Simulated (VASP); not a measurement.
# Ge (Fd-3m) in VASP: single point with PBEsol

Aim: the single point of Ge with PBEsol.

All numbers are computed with VASP 6.6.1; they aren't measurements. Logs are shortened: lines on timing, memory, paths and dates and some standing lists are left out, and cuts for length are marked.

## 1. The cell of the first run

Symmetry: Fd-3m, No. 227, cubic system. The conventional cell has a = 5.676 Å, b = 5.676 Å, c = 5.676 Å, α = 90.00°, β = 90.00°, γ = 90.00°. Ge (site symmetry -43m) has 4 Ge at 2.46 Å within 3.2 Å.

## 2. Single point, PBEsol

Contents of INCAR:

```
ALGO = Normal
EDIFF = 1E-6
ENCUT = 500
GGA = PS
GGA_COMPAT = F
ISIF = 2
ISMEAR = 0
LASPH = T
LCHARG = F
LREAL = F
LWAVE = F
NBANDS = 51
NELM = 120
PREC = Accurate
SIGMA = 0.1
```

Contents of KPOINTS:

```
k-points
0
Gamma
  12 12 4
```

Contents of POSCAR:

```
Ge
1.0
    4.0133718271      0.0000000289      0.0000000000
   -2.0066859386      3.4756819427      0.0000000000
    0.0000000000      0.0000000000      9.8307132076
Ge
6
Direct
    0.0000000000      0.0000000000      0.0000019167
    0.6666666667      0.3333333333      0.0833314167
    0.6666666667      0.3333333333      0.3333352500
    0.3333333333      0.6666666667      0.4166647500
    0.3333333333      0.6666666667      0.6666685833
    1.0000000000      0.0000000000      0.7499980833
```

Potentials or basis: VASP PAW PBE potentials, release 64 (Ge_d).

The run is started by

```
cat potpaw_PBE.64/Ge_d/POTCAR > POTCAR
mpirun -np 1 vasp_std > vasp.out
```

OUTCAR:

```text
EDIFF = 1E-6
   ENCUT = 500
   GGA = PS
   ISIF = 2
   ISMEAR = 0
   LASPH = T
   LREAL = F
   NELM = 120
   PREC = Accurate

 ion  position               nearest neighbor table
   1  0.000  0.000  0.000-   2 2.46   2 2.46   2 2.46   6 2.46
   2  0.667  0.333  0.083-   1 2.46   1 2.46   1 2.46   3 2.46
   3  0.667  0.333  0.333-   4 2.46   4 2.46   4 2.46   2 2.46
   4  0.333  0.667  0.417-   3 2.46   3 2.46   3 2.46   5 2.46
   5  0.333  0.667  0.667-   6 2.46   6 2.46   6 2.46   4 2.46
   6  0.000  0.000  0.750-   5 2.46   5 2.46   5 2.46   1 2.46

  LATTYP: Found a hexagonal cell.
 ALAT       =     4.0133718271
 C/A-ratio  =     2.4494897635

  Lattice vectors:

 A1 = (   4.0133718271,   0.0000000289,   0.0000000000)
 A2 = (  -2.0066859386,   3.4756819427,   0.0000000000)
 A3 = (   0.0000000000,   0.0000000000,   9.8307132076)

Analysis of symmetry for initial positions (statically):
=====================================================================
 Subroutine PRICEL returns following result:

  LATTYP: Found a face centered cubic cell.
 ALAT       =     5.6757649013

  Lattice vectors:

 A1 = (   2.0066859217,  -1.1585606378,  -3.2769044032)
 A2 = (   4.0133718265,   0.0000000292,  -0.0000000020)
 A3 = (   2.0066859386,  -3.4756819427,   0.0000000000)

   3 primitive cells build up your supercell.

 Routine SETGRP: Setting up the symmetry group for a
 hexagonal supercell.

 Subroutine GETGRP returns: Found 12 space group operations
 (whereof  6 operations were pure point group operations)
 out of a pool of 24 trial point group operations.

The static configuration has the point symmetry C_3v.
 The point group associated with its full space group is D_3d.

Analysis of symmetry for dynamics (positions and initial velocities):
=====================================================================
 Subroutine PRICEL returns following result:

  LATTYP: Found a face centered cubic cell.
 ALAT       =     5.6757649013

  Lattice vectors:

 A1 = (   2.0066859217,  -1.1585606378,  -3.2769044032)
 A2 = (   4.0133718265,   0.0000000292,  -0.0000000020)
 A3 = (   2.0066859386,  -3.4756819427,   0.0000000000)

   3 primitive cells build up your supercell.

 Routine SETGRP: Setting up the symmetry group for a
 hexagonal supercell.

 Subroutine GETGRP returns: Found 12 space group operations
 (whereof  6 operations were pure point group operations)
 out of a pool of 24 trial point group operations.

The dynamic configuration has the point symmetry C_3v.
 The point group associated with its full space group is D_3d.

 Subroutine INISYM returns: Found 12 space group operations
 (whereof  6 operations are pure point group operations),
 and found     3 'primitive' translations

----------------------------------------------------------------------------------------

                                     Primitive cell

  volume of cell :      45.7102

  direct lattice vectors                    reciprocal lattice vectors
     2.006685922 -1.158560638 -3.276904403    -0.000000000 -0.000000000 -0.305166058
     4.013371826  0.000000029 -0.000000002     0.249167044  0.143856663  0.101722019
     2.006685939 -3.475681943  0.000000000     0.000000002 -0.287713321  0.101722019

  length of vectors
     4.013371850  4.013371826  4.013371827     0.305166058  0.305166061  0.305166061

  position of ions in fractional coordinates (direct lattice)
     0.999994250  0.000001917  0.000001917
     0.750005750  0.749998083  0.749998083

  ion indices of the primitive-cell ions
   primitive index   ion index
                 1           1
                 2           6

----------------------------------------------------------------------------------------

 KPOINTS: k-points

Automatic generation of k-mesh.
 Grid dimensions read from file:
 generate k-points for:   12   12    4

 Generating k-lattice:

  Cartesian coordinates                     Fractional coordinates (reciprocal lattice)
     0.020763920  0.011988055  0.000000000     0.083333333  0.000000000  0.000000000
    -0.000000000  0.023976110  0.000000000     0.000000000  0.083333333  0.000000000
     0.000000000  0.000000000  0.025430505     0.000000000  0.000000000  0.250000000

  Length of vectors
     0.023976110  0.023976110  0.025430505

  Shift w.r.t. Gamma in fractional coordinates (k-lattice)
     0.000000000  0.000000000  0.000000000

 Subroutine IBZKPT returns following result:
 ===========================================

 Found     69 irreducible k-points:

 Following reciprocal coordinates:
            Coordinates               Weight
  0.000000  0.000000  0.000000      1.000000
  0.083333  0.000000  0.000000      6.000000
  0.166667  0.000000  0.000000      6.000000
  0.250000  0.000000  0.000000      6.000000
  0.333333 -0.000000  0.000000      6.000000
  0.416667  0.000000  0.000000      6.000000
[... 16 lines left out ...]
  0.166667  0.000000  0.250000      6.000000
  0.000000  0.166667  0.250000      6.000000
 [... further k-points ...]
   k-points           NKPTS =     69   k-points in BZ     NKDIM =     69   number of bands    NBANDS=     51
   number of dos      NEDOS =    301   number of ions     NIONS =      6
   total plane-waves  NPLWV =  64800
   dimension x,y,z NGX =    30 NGY =   30 NGZ =   72
   dimension x,y,z NGXF=    60 NGYF=   60 NGZF=  144
   ions per type =               6
   NGX,Y,Z   is equivalent  to a cutoff of  12.43, 12.43, 12.18 a.u.
   NGXF,Y,Z  is equivalent  to a cutoff of  24.85, 24.85, 24.35 a.u.
 SYSTEM =  unknown system
   PREC   = accura    normal or accurate (medium, high low for compatibility)
   ISTART =      0    job   : 0-new  1-cont  2-samecut
   ICHARG =      2    charge: 1-file 2-atom 10-const
   ISPIN  =      1    spin polarized calculation?
   LNONCOLLINEAR =      F non collinear calculations
   LSORBIT =      F    spin-orbit coupling
   LASPH  =      T    aspherical Exc in radial PAW
   ENCUT  =  500.0 eV  36.75 Ry    6.06 a.u.   7.32  7.32 17.92*2*pi/ulx,y,z
   NELM   =    120;   NELMIN=  2; NELMDL= -5     # of ELM steps
   EDIFF  = 0.1E-05   stopping-criterion for ELM
   LREAL  =      F    real-space projection
   EDIFFG = 0.1E-04   stopping-criterion for IOM
   NSW    =      0    number of steps for IOM
   IBRION =     -1    ionic relax: 0-MD 1-quasi-New 2-CG
   NFREE  =      0    steps in history (QN), initial steepest desc. (CG)
   ISIF   =      2    stress and relaxation
   ISYM   =      2    0-nonsym 1-usesym 2-fastsym
   POTIM  = 0.5000    time-step for ionic-motion
   TEBEG  =    0.0;   TEEND  =   0.0 temperature during run
   PSTRESS=    0.0 pullay stress
   NELECT =      84.0000    total number of electrons
   NUPDOWN=      -1.0000    fix difference up-down
   EMIN   =  10.00;   EMAX   =-10.00  energy-range for DOS
   EFERMI =   0.00;   METHOD = LEGACY
   ISMEAR =     0;   SIGMA  =   0.10  broadening in eV -4-tet -1-fermi 0-gaus
   EFERMI_NEDOS =   21; number of points for ismear=-14 and -15
   IALGO  =     38    algorithm
   IMIX   =      4    mixing-type and parameters
     AMIX     =   0.40;   BMIX     =  1.00
     AMIX_MAG =   1.60;   BMIX_MAG =  1.00
  volume/ion in A,a.u.               =      22.86       154.23
  Fermi-wavevector in a.u.,A,eV,Ry     =   1.390347  2.627374 26.300931  1.933064
  Thomas-Fermi vector in A             =   2.514290
   LORBIT       =      0    0 simple, 1 ext, 2 COOP (PROOUT), +10 PAW based schemes
   GGA     = PS    functional components
   LHFCALC =     F    Hartree Fock is set to
   AEXX    =    0.0000 exact exchange contribution
   IVDW    =     0    specifies the selected vdW correction
   LEPSILON=     F    determine dielectric tensor
   LRPA    =     F    only Hartree local field effects (RPA)
 non-spin polarized calculation
 Gauss-broadening in eV      SIGMA  =   0.10
  energy-cutoff  :      500.00
  volume of cell :      137.13
 maximum number of plane-waves:      3545
 NGX is ok and might be reduce to    30

 number of electron      84.0000059 magnetization

 Free energy of the ion-electron system (eV)
  ---------------------------------------------------
  ext. energy  EPLUGINS =         0.00000000
  ---------------------------------------------------
  free energy    TOTEN  =       -29.62231665 eV

  energy without entropy =      -29.62160496  energy(sigma->0) =      -29.62196081

 E-fermi :   4.7830     XC(G=0): -10.0838

 val. band max:        4.7688409880   @ k =   0.0000   0.0000   0.0000
 cond. band min:       4.8624615661   @ k =   0.0000   0.0000   0.5000
 fundamental gap:      0.0936205781
 Fermi energy:         4.7830124516

 k-point     1 :       0.0000    0.0000    0.0000
  band No.  band energies     occupation
      1     -20.0031      2.00000
      2     -20.0031      2.00000
      3     -20.0031      2.00000
      4     -20.0031      2.00000
      5     -19.9817      2.00000
      6     -19.9815      2.00000
[... 43 lines left out ...]
     50       8.5092      0.00000
     51       8.5092      0.00000

 k-point     2 :       0.0833    0.0000    0.0000
  band No.  band energies     occupation
      1     -20.0094      2.00000
      2     -20.0072      2.00000
      3     -20.0056      2.00000
      4     -20.0018      2.00000
      5     -19.9859      2.00000
      6     -19.9843      2.00000
[... 43 lines left out ...]
     50       8.4925      0.00000
     51       8.6238      0.00000

 k-point     3 :       0.1667    0.0000    0.0000
  band No.  band energies     occupation
      1     -20.0158      2.00000
      2     -20.0141      2.00000
      3     -20.0115      2.00000
      4     -20.0041      2.00000
      5     -19.9940      2.00000
      6     -19.9898      2.00000
[... 43 lines left out ...]
     50       8.8579      0.00000
     51       8.9427      0.00000
[... 1027 lines left out ...]
 k-point    23 :       0.1667    0.0000    0.2500
  band No.  band energies     occupation
      1     -20.0200      2.00000
      2     -20.0121      2.00000
      3     -20.0077      2.00000
      4     -19.9994      2.00000
      5     -19.9953      2.00000
      6     -19.9928      2.00000
[... 43 lines left out ...]
     50       9.0524      0.00000
     51       9.2727      0.00000

 k-point    24 :       0.0000    0.1667    0.2500
  band No.  band energies     occupation
      1     -20.0209      2.00000
      2     -20.0083      2.00000
      3     -20.0079      2.00000
      4     -20.0055      2.00000
      5     -19.9922      2.00000
      6     -19.9897      2.00000
[... 43 lines left out ...]
     50       8.9083      0.00000
     51       8.9378      0.00000

 [... further k-points ...]

------------------------ aborting loop because EDIFF is reached ----------------------------------------

  FORCE on cell =-STRESS in cart. coord.  units (eV):
  Direction    XX          YY          ZZ          XY          YZ          ZX
  --------------------------------------------------------------------------------------
  -------------------------------------------------------------------------------------
  Total       -0.0903302     -0.0903302     -0.0854165      0.0000000      0.0000000      0.0000000
  in kB       -1.0553800     -1.0553800     -0.9979714      0.0000000      0.0000000      0.0000000
  external PRESSURE =      -1.0362438 kB  Pullay stress =       0.0000000 kB

 VOLUME and BASIS-vectors are now :
 -----------------------------------------------------------------------------
  energy-cutoff  :      500.00
  volume of cell :      137.13
      direct lattice vectors                 reciprocal lattice vectors
     4.013371827  0.000000029  0.000000000     0.249167044  0.143856662  0.000000000
    -2.006685939  3.475681943  0.000000000    -0.000000002  0.287713321  0.000000000
     0.000000000  0.000000000  9.830713208     0.000000000  0.000000000  0.101722019

 POSITION                                       TOTAL-FORCE (eV/Angst)
 -----------------------------------------------------------------------------------
      0.00000      0.00000      0.00002        -0.000000     -0.000000      0.000086
      2.00669      1.15856      0.81921        -0.000000     -0.000000     -0.000086
      2.00669      1.15856      3.27692         0.000000      0.000000      0.000086
     -0.00000      2.31712      4.09611        -0.000000     -0.000000     -0.000086
     -0.00000      2.31712      6.55383         0.000000      0.000000      0.000086
      0.00000      0.00000      7.37302         0.000000      0.000000     -0.000086
 -----------------------------------------------------------------------------------
    total drift:                               -0.000000     -0.000000      0.000001

  FREE ENERGIE OF THE ION-ELECTRON SYSTEM (eV)
  ---------------------------------------------------
  free  energy   TOTEN  =       -29.6223166506 eV

  energy  without entropy=      -29.6216049633  energy(sigma->0) =      -29.62196081
```

It took 8 min on 1 thread of Oxide Virtual Turin-like, shared host; peak memory 0.4 GiB.

What came out:

```
Free energy            : -29.6223 eV
Pressure               : -0.1 GPa
Band gap on the k mesh : zero (filled and empty bands touch)
```

Caveat: semilocal functionals underestimate gaps, and a narrow one can read as zero; the PAW data sets were made with another functional, which shifts forces and pressure a little.

The gap in the log of VASP goes by the Fermi energy; the results here count the filled bands.